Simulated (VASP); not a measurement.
# SnTe (Fm-3m) in VASP: a series of runs, part 2 of 2

VASP 6.6.1. Earlier steps stand in the parts before.

### 3 Single point, r2SCAN

Input file POSCAR:

```
SnTe
1.0
   12.5689980000      0.0000000000      0.0000000000
    0.0000000000     12.5689980000      0.0000000000
    0.0000000000      0.0000000000     12.5689980000
Te Sn
32 32
Direct
    0.2500000000      0.0000000000      0.0000000000
    0.2500000000      0.0000000000      0.5000000000
    0.2500000000      0.5000000000      0.0000000000
    0.2500000000      0.5000000000      0.5000000000
    0.7500000000      0.0000000000      0.0000000000
    0.7500000000      0.0000000000      0.5000000000
    0.7500000000      0.5000000000      0.0000000000
    0.7500000000      0.5000000000      0.5000000000
    0.0000000000      0.2500000000      0.0000000000
    0.0000000000      0.2500000000      0.5000000000
    0.0000000000      0.7500000000      0.0000000000
    0.0000000000      0.7500000000      0.5000000000
    0.5000000000      0.2500000000      0.0000000000
    0.5000000000      0.2500000000      0.5000000000
    0.5000000000      0.7500000000      0.0000000000
    0.5000000000      0.7500000000      0.5000000000
    0.0000000000      0.0000000000      0.2500000000
    0.0000000000      0.0000000000      0.7500000000
    0.0000000000      0.5000000000      0.2500000000
    0.0000000000      0.5000000000      0.7500000000
    0.5000000000      0.0000000000      0.2500000000
    0.5000000000      0.0000000000      0.7500000000
    0.5000000000      0.5000000000      0.2500000000
    0.5000000000      0.5000000000      0.7500000000
    0.2500000000      0.2500000000      0.2500000000
    0.2500000000      0.2500000000      0.7500000000
    0.2500000000      0.7500000000      0.2500000000
    0.2500000000      0.7500000000      0.7500000000
    0.7500000000      0.2500000000      0.2500000000
    0.7500000000      0.2500000000      0.7500000000
    0.7500000000      0.7500000000      0.2500000000
    0.7500000000      0.7500000000      0.7500000000
    0.0000000000      0.0000000000      0.0000000000
    0.0000000000      0.0000000000      0.5000000000
    0.0000000000      0.5000000000      0.0000000000
    0.0000000000      0.5000000000      0.5000000000
    0.5000000000      0.0000000000      0.0000000000
    0.5000000000      0.0000000000      0.5000000000
    0.5000000000      0.5000000000      0.0000000000
    0.5000000000      0.5000000000      0.5000000000
    0.2500000000      0.2500000000      0.0000000000
    0.2500000000      0.2500000000      0.5000000000
    0.2500000000      0.7500000000      0.0000000000
    0.2500000000      0.7500000000      0.5000000000
    0.7500000000      0.2500000000      0.0000000000
    0.7500000000      0.2500000000      0.5000000000
    0.7500000000      0.7500000000      0.0000000000
    0.7500000000      0.7500000000      0.5000000000
    0.2500000000      0.0000000000      0.2500000000
    0.2500000000      0.0000000000      0.7500000000
    0.2500000000      0.5000000000      0.2500000000
    0.2500000000      0.5000000000      0.7500000000
    0.7500000000      0.0000000000      0.2500000000
    0.7500000000      0.0000000000      0.7500000000
    0.7500000000      0.5000000000      0.2500000000
    0.7500000000      0.5000000000      0.7500000000
    0.0000000000      0.2500000000      0.2500000000
    0.0000000000      0.2500000000      0.7500000000
    0.0000000000      0.7500000000      0.2500000000
    0.0000000000      0.7500000000      0.7500000000
    0.5000000000      0.2500000000      0.2500000000
    0.5000000000      0.2500000000      0.7500000000
    0.5000000000      0.7500000000      0.2500000000
    0.5000000000      0.7500000000      0.7500000000
```

Input file INCAR.step1:

```
SYSTEM = SnTe
  PREC = Accurate
  ENCUT = 520
  ISMEAR = -1
  SIGMA = 0.05
  LREAL = Auto
  LASPH = .TRUE.
  NELM = 60
  NBANDS = 358
  ISYM = 0
  GGA = PE
  ALGO = Normal
  EDIFF = 1E-4
  LWAVE = .TRUE.
  LCHARG = .FALSE.
  LUSENCCL = .FALSE.
```

Input file INCAR.step2:

```
SYSTEM = SnTe
  PREC = Accurate
  ENCUT = 520
  EDIFF = 1E-6
  ISMEAR = -1
  SIGMA = 0.05
  LREAL = Auto
  LASPH = .TRUE.
  NELM = 60
  ALGO = Normal
  ISIF = 2
  LWAVE = .FALSE.
  LCHARG = .FALSE.
  METAGGA = R2SCAN
  LMIXTAU = .TRUE.
  NBANDS = 358
  ISYM = 0
  ISTART = 1
  LUSENCCL = .FALSE.
```

Input file KPOINTS:

```
Automatic mesh
0
Gamma
  1 1 1
  0.25 0.25 0.25
```

Potentials or basis: VASP PAW PBE potentials, release 64 (Te, Sn_d).

The run is started by

```console
cat potpaw_PBE.64/Te/POTCAR potpaw_PBE.64/Sn_d/POTCAR > POTCAR
cp INCAR.step1 INCAR
mpirun -np 1 vasp_std > vasp.out
cp INCAR.step2 INCAR
mpirun -np 1 vasp_std > vasp.out
```

OUTCAR:

```text
SYSTEM = SnTe
   PREC = Accurate
   ENCUT = 520
   EDIFF = 1E-6
   ISMEAR = -1
   LREAL = Auto
   LASPH = .TRUE.
   NELM = 60
   ISIF = 2
   METAGGA = R2SCAN
   ISYM = 0
   ISTART = 1

 ion  position               nearest neighbor table
   1  0.250  0.000  0.000-  33 3.14  37 3.14  41 3.14  43 3.14  49 3.14  50 3.14
   2  0.250  0.000  0.500-  34 3.14  38 3.14  42 3.14  44 3.14  49 3.14  50 3.14
   3  0.250  0.500  0.000-  35 3.14  39 3.14  41 3.14  43 3.14  51 3.14  52 3.14
   4  0.250  0.500  0.500-  36 3.14  40 3.14  42 3.14  44 3.14  51 3.14  52 3.14
   5  0.750  0.000  0.000-  33 3.14  37 3.14  45 3.14  47 3.14  53 3.14  54 3.14
   6  0.750  0.000  0.500-  34 3.14  38 3.14  46 3.14  48 3.14  53 3.14  54 3.14
[... 56 lines left out ...]
  63  0.500  0.750  0.250-  15 3.14  16 3.14  21 3.14  23 3.14  27 3.14  31 3.14
  64  0.500  0.750  0.750-  15 3.14  16 3.14  22 3.14  24 3.14  28 3.14  32 3.14

IMPORTANT INFORMATION: All symmetrisations will be switched off!
NOSYMM: (Re-)initialisation of all symmetry stuff for point group C_1.

----------------------------------------------------------------------------------------

                                     Primitive cell

[... 251 lines left out ...]
      2     -15.6566      2.00000
      3     -15.6566      2.00000
      4     -15.6523      2.00000
      5     -15.6523      2.00000
      6     -15.6523      2.00000
[... 1329 lines left out ...]
    331       7.9817      0.00000
    332       7.9817      0.00000
 [bands above 332 left out]

------------------------ aborting loop because EDIFF is reached ----------------------------------------

  FORCE on cell =-STRESS in cart. coord.  units (eV):
  Direction    XX          YY          ZZ          XY          YZ          ZX
  --------------------------------------------------------------------------------------
  -------------------------------------------------------------------------------------
  Total       26.3428501     26.3428202     26.3427866      0.0000002     -0.0000017     -0.0000054
  in kB       21.2555023     21.2554781     21.2554510      0.0000002     -0.0000014     -0.0000044
  external PRESSURE =      21.2554771 kB  Pullay stress =       0.0000000 kB

 VOLUME and BASIS-vectors are now :
 -----------------------------------------------------------------------------
  energy-cutoff  :      520.00
  volume of cell :     1985.65
      direct lattice vectors                 reciprocal lattice vectors
    12.568998000  0.000000000  0.000000000     0.079560837  0.000000000  0.000000000
     0.000000000 12.568998000  0.000000000     0.000000000  0.079560837  0.000000000
     0.000000000  0.000000000 12.568998000     0.000000000  0.000000000  0.079560837

 POSITION                                       TOTAL-FORCE (eV/Angst)
 -----------------------------------------------------------------------------------
      3.14225      0.00000      0.00000        -0.000003     -0.000002     -0.000001
      3.14225      0.00000      6.28450         0.000001      0.000003      0.000001
      3.14225      6.28450      0.00000         0.000002      0.000002      0.000001
      3.14225      6.28450      6.28450         0.000001     -0.000003     -0.000001
      9.42675      0.00000      0.00000         0.000003      0.000002     -0.000001
      9.42675      0.00000      6.28450        -0.000002     -0.000002      0.000000
[... 56 lines left out ...]
      6.28450      9.42675      3.14225         0.000001     -0.000000     -0.000001
      6.28450      9.42675      9.42675         0.000001      0.000000     -0.000001
 -----------------------------------------------------------------------------------
    total drift:                                0.000001     -0.000001     -0.000001

  FREE ENERGIE OF THE ION-ELECTRON SYSTEM (eV)
  ---------------------------------------------------
  free  energy   TOTEN  =     -1621.5060087683 eV

  energy  without entropy=    -1621.5053225580  energy(sigma->0) =    -1621.50566566
```

It took 11 min on 1 × NVIDIA H100 80GB with 1 thread of AMD EPYC 7R13 (Zen 3), shared host; peak memory 3.4 GiB.

Results:

| Item | Value |
| --- | --- |
| Free energy | -1621.5060 eV |
| Pressure | 2.1 GPa |
| Band gap on the k mesh | 0.95 eV |

Caveat: the PAW data sets were made with another functional, which shifts forces and pressure a little; spin-orbit coupling is left out, which moves the levels of the heavy elements; a shifted mesh leaves out Γ, where band edges can lie. A k mesh can miss the band edges.
